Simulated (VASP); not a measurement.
# CoSi2 (Fm-3m) in VASP: a series of runs, part 2 of 2

VASP 6.6.1.

**3. Single point, PBE**

This run uses another cell than the first one, of 12.84 Å³/atom.

File INCAR:

```
ALGO     = Normal         # electronic algorithm
EDIFF    = 1E-6           # SCF threshold, eV
ENCUT    = 600            # plane-wave cutoff, eV
GGA      = PE             # functional
GGA_COMPAT= False        
ISIF     = 2              # what is computed and relaxed
ISMEAR   = 0              # smearing method
LASPH    = True           # aspherical terms in the spheres
LCHARG   = True           # write CHGCAR
LELF     = True           # ELF
LREAL    = False          # projectors in reciprocal space
LVHAR    = True         
LWAVE    = False          # write WAVECAR
NBANDS   = 16             # bands
NELM     = 120            # most SCF steps
PREC     = Accurate       # precision mode
SIGMA    = 0.1            # smearing width, eV
```

File KPOINTS:

```
k-points
0
Gamma
  14 14 14
```

File POSCAR:

```
CoSi2
1.0
    0.0000000000      2.6802275335      2.6802275335
    2.6802275335      0.0000000000      2.6802275335
    2.6802275335      2.6802275335      0.0000000000
Co Si
1 2
Direct
    0.0000000000      0.0000000000      0.0000000000
    0.2500000000      0.2500000000      0.2500000000
    0.7500000000      0.7500000000      0.7500000000
```

Potentials or basis: VASP PAW PBE potentials, release 64 (Co, Si).

Run with:

```bash
cat potpaw_PBE.64/Co/POTCAR potpaw_PBE.64/Si/POTCAR > POTCAR
mpirun -np 1 vasp_std > vasp.out
```

OUTCAR:

```text
EDIFF = 1E-6
   ENCUT = 600
   GGA = PE
   ISIF = 2
   ISMEAR = 0
   LASPH = True
   LREAL = False
   NELM = 120
   PREC = Accurate

 ion  position               nearest neighbor table
   1  0.000  0.000  0.000-   3 2.32   3 2.32   3 2.32   2 2.32   3 2.32   2 2.32   2 2.32   2 2.32

   2  0.250  0.250  0.250-   1 2.32   1 2.32   1 2.32   1 2.32   3 2.68   3 2.68   3 2.68   3 2.68
                             3 2.68   3 2.68
[... 654 lines left out ...]

  FORCE on cell =-STRESS in cart. coord.  units (eV):
  Direction    XX          YY          ZZ          XY          YZ          ZX
  --------------------------------------------------------------------------------------
  -------------------------------------------------------------------------------------
  Total       -0.0742978     -0.0742978     -0.0742978     -0.0000000      0.0000000      0.0000000
  in kB       -3.0913010     -3.0913010     -3.0913010     -0.0000000      0.0000000      0.0000000
  external PRESSURE =      -3.0913010 kB  Pullay stress =       0.0000000 kB

 VOLUME and BASIS-vectors are now :
 -----------------------------------------------------------------------------
  energy-cutoff  :      600.00
  volume of cell :       38.51
      direct lattice vectors                 reciprocal lattice vectors
     0.000000000  2.680227534  2.680227534    -0.186551326  0.186551326  0.186551326
     2.680227534  0.000000000  2.680227534     0.186551326 -0.186551326  0.186551326
     2.680227534  2.680227534  0.000000000     0.186551326  0.186551326 -0.186551326

 POSITION                                       TOTAL-FORCE (eV/Angst)
 -----------------------------------------------------------------------------------
      0.00000      0.00000      0.00000        -0.000000     -0.000000     -0.000000
      1.34011      1.34011      1.34011        -0.000000     -0.000000     -0.000000
      4.02034      4.02034      4.02034         0.000000      0.000000      0.000000
 -----------------------------------------------------------------------------------
    total drift:                                0.000000     -0.000000     -0.000000

  FREE ENERGIE OF THE ION-ELECTRON SYSTEM (eV)
  ---------------------------------------------------
  free  energy   TOTEN  =       -19.2973162775 eV

  energy  without entropy=      -19.2921497484  energy(sigma->0) =      -19.29473301
```

stdout:

```text
POSCAR found type information on POSCAR CoSi
 POSCAR found :  2 types and       3 ions
 scaLAPACK will be used
 LDA part: xc-table for (Slater+PW92), standard interpolation
 POSCAR, INCAR and KPOINTS ok, starting setup
 FFT: planning ... GRIDC
 FFT: planning ... GRID_SOFT
 FFT: planning ... GRID
 WAVECAR not read
 entering main loop
```

Run time: 65 s. Hardware: 1 thread of Intel Xeon 8481C, shared host; peak memory 0.22 GiB.

Results:

- Free energy: -19.2973 eV
- Pressure: -0.3 GPa
- Band gap on the k mesh: zero (an odd number of electrons rules out a gap without spin polarisation)

Levels at points of the mesh, in eV from the Fermi level:
```
           k point  band 7  band 8  band 9  band 10  band 11  band 12
(0.00, 0.00, 0.00)    0.72    3.39    3.39     3.39     3.44     3.44
(0.50, 0.00, 0.00)   -1.63   -0.48   -0.48     2.67     3.39     3.39
(0.50, 0.50, 0.00)   -1.96   -1.91   -1.34     1.55     2.91     8.54
```

Caveat: an odd number of electrons without spin polarisation forces a metal; a magnetic or distorted state may lie lower. Spin polarisation is off, so any magnetic state and its effect on volume and gap are missing.
